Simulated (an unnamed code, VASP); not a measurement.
# ScAl3N4: VASP beside the unnamed code

```
Sc Al N
1.0
    -3.20529    0.00000    0.00000
     0.00000    5.59697    0.00029
     1.60264   -2.79874   -5.05974
Sc Al N
1 3 4
Direct
  0.00547 0.33567 0.01094
  0.49997 0.83659 0.99995
  0.75333 0.41629 0.50665
  0.24559 0.91670 0.49118
  0.79999 0.13054 0.59997
  0.30603 0.64288 0.61206
  0.56822 0.21313 0.13643
  0.05740 0.74420 0.11481
```

Change from the starting cell: polar distortion scaled by 1.00.

Alike in both runs: task single point; functional r2SCAN; k mesh 10 × 10 × 10; no spin polarisation.

|  | VASP | unnamed code |
| --- | --- | --- |
| version | VASP 6.6.1 | unnamed code |
| potentials or method | VASP PAW PBE potentials, release 64 (Sc_sv, Al, N) | scalar-relativistic, plane waves, PAW |
| plane-wave cutoff (eV) | 520 | 600 |
| occupations | gaussian, width 0.01 eV | fixed |
| valence electrons in the cell | 40 | 40 |

The unnamed code gave:

```
gap on the k mesh at the Fermi level (eV) : 4.25
least direct gap on the mesh (eV)         : 4.40
pressure (GPa)                            : 0.0
rms of the force components (eV/Å)        : 0.001
```

Task: Which values does VASP return?

Result: gap on the k mesh at the Fermi level (eV): 4.29; least direct gap on the mesh (eV): 4.44; pressure (GPa): 0.2; rms of the force components (eV/Å): 0.034.

VASP's potentials were made for PBE, not for r2SCAN. Atom by atom the forces differ by 0.034 eV/Å (rms over components).

Run times:

- unnamed code: 18 s of wall time on 8 threads of an AMD EPYC 9R45 (Zen 5), started by `dft run input.yaml --threads 8 --pin off --max-ram 22528MiB --backend cpu --events-out ev --progress --plain --runs-dir out`.

Each time is that of a single run on a host shared with other jobs, which can slow it. A run may also have computed things that aren't shown. The unnamed code was a development build. These times show the scale of the cost.
